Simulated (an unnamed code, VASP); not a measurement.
**BeS in VASP and in the unnamed code**

INCAR

```
SYSTEM = BeS
ALGO = Normal
EDIFF = 1E-7
ENCUT = 520
GGA = PE
ISIF = 2
ISMEAR = -1
LASPH = .True.
LCHARG = .False.
LREAL = .False.
LWAVE = .False.
NBANDS = 11
NELM = 80
PREC = Accurate
SIGMA = 0.02
```

The input KPOINTS:

```
k-points
0
Gamma
  10 10 10
  0 0 0
```

POSCAR

```
BeS
1.0
   -0.0876173026      2.4440611748      2.4440611748
    2.4440611748     -0.0876173026      2.4440611748
    2.4440611748      2.4440611748     -0.0876173026
Be S
1 1
Direct
   -0.0014494791     -0.0014494791     -0.0014494791
    0.2514494791      0.2514494791      0.2514494791
```

Input for the unnamed code:

```yaml
crystal:
  lattice:
    - [-0.0876173026, 2.4440611748, 2.4440611748]
    - [2.4440611748, -0.0876173026, 2.4440611748]
    - [2.4440611748, 2.4440611748, -0.0876173026]
  atoms:
    - { symbol: Be, position: [-0.0014494791, -0.0014494791, -0.0014494791] }
    - { symbol: S, position: [0.2514494791, 0.2514494791, 0.2514494791] }
kpoints:
  mp_grid: { grid: [10, 10, 10] }
  band_path:
    path:
      - [0.0, 0.0, 0.0]
      - [-0.5, -0.5, 0.0]
      - [-0.375, -0.375, 0.25]
      - [-0.375, 0.0, 0.375]
      - [0.0, 0.0, 0.5]
      - [-0.5, -0.25, 0.25]
      - [-0.0375, 0.0, 0.0375]
    npoints: 1
hamiltonian:
  xc: pbe
scf:
  occupations: { method: fermi_dirac, width: 0.02 }
  n_extra_bands: 4
output:
  forces: true
  stress: true
  eigenvalues: true
```

Change from the starting cell: epitaxial_111 strain +4.0%.

Alike in both runs: task single point; functional PBE; k mesh 10 × 10 × 10; occupations fermi-dirac, width 0.02 eV; no spin polarisation.

|  | VASP | unnamed code |
| --- | --- | --- |
| version | VASP 6.6.1 | unnamed code |
| potentials or method | VASP PAW PBE potentials, release 64 (Be, S) | plane waves, PAW |
| plane-wave cutoff (eV) | 520 | 420 |
| valence electrons in the cell | 8 | 8 |

The unnamed code gave:

```
gap on the k mesh at the Fermi level (eV)                     : 3.05
pressure (GPa)                                                : -4.8
traceless stress, the component that is largest in VASP (GPa) : 2.59
rms of the force components (eV/Å)                            : 0.008
```

Problem. What did VASP give for the same quantities?

Solution. gap on the k mesh at the Fermi level (eV): 3.05; pressure (GPa): -4.8; traceless stress, the component that is largest in VASP (GPa): 2.59; rms of the force components (eV/Å): 0.009.

Atom by atom the forces differ by 0.001 eV/Å (rms over components). With one functional, cell and mesh, what is left measures potentials, basis and numerics.

Time and hardware:

- unnamed code: 3.7 s of wall time on 2 threads (processor not recorded), started by `dft run input.yaml --threads 2 --pin off --max-ram 2211MiB --backend cpu --events-out ev --progress --plain --runs-dir out`.

Each run was timed once on a host shared with other jobs, which can slow it. A run may also have computed things that aren't shown. The unnamed code was a development build. These times show the scale of the cost.
